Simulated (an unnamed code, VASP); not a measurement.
# HfB2 in VASP and in the unnamed code

```
Hf B
1.0
     3.14000    0.00000    0.00000
    -1.57000    2.71932    0.00000
     0.00000    0.00000    3.48000
Hf B
1 2
Direct
  0.00000 0.00000 0.00000
  0.66667 0.33333 0.50000
  0.33333 0.66667 0.50000
```

Alike in both runs: task single point; functional PBE-based global hybrid with a share of 0.35 of exact exchange; k mesh 6 × 6 × 5; occupations fermi-dirac, width 0.05 eV; no spin polarisation.

|  | VASP | unnamed code |
| --- | --- | --- |
| version | VASP 6.6.1 | unnamed code |
| potentials or method | VASP PAW PBE potentials, release 64 (Hf_pv, B) | unnamed-code PAW |
| plane-wave cutoff (eV) | 520 | 420 |
| valence electrons in the cell | 16 | 32 |

VASP gave:

| Item | Value |
| --- | --- |
| gap on the k mesh at the Fermi level (eV) | none |
| pressure (GPa) | -4.9 |
| traceless stress, the component that is largest in VASP (GPa) | -1.80 |

Q: What did the unnamed code give for the same quantities?

A: gap on the k mesh at the Fermi level (eV): none; pressure (GPa): -1.9; traceless stress, the component that is largest in VASP (GPa): -1.40.

VASP's potentials were made for PBE, not for PBE-based global hybrid. A gap of «none» marks a metal or a gap that the smearing closes. VASP's potentials hold 16 valence electrons a cell and the unnamed code's 32, so a difference there can come from the potentials and not from the codes.

The k mesh is coarse, so the values compare programs but aren't converged. Neither program's run includes spin-orbit coupling.

Run times:

- unnamed code: 16 s of wall time on 2 threads of an Intel Xeon 6975P-C (Granite Rapids), started by `dft run input.yaml --threads 2 --pin off --max-ram 5632MiB --backend cpu --events-out ev --progress --plain --runs-dir out`.

Each time is that of a single run on a host shared with other jobs, which can slow it. A run may also have computed things that aren't shown. The unnamed code was a development build. These times show the scale of the cost.
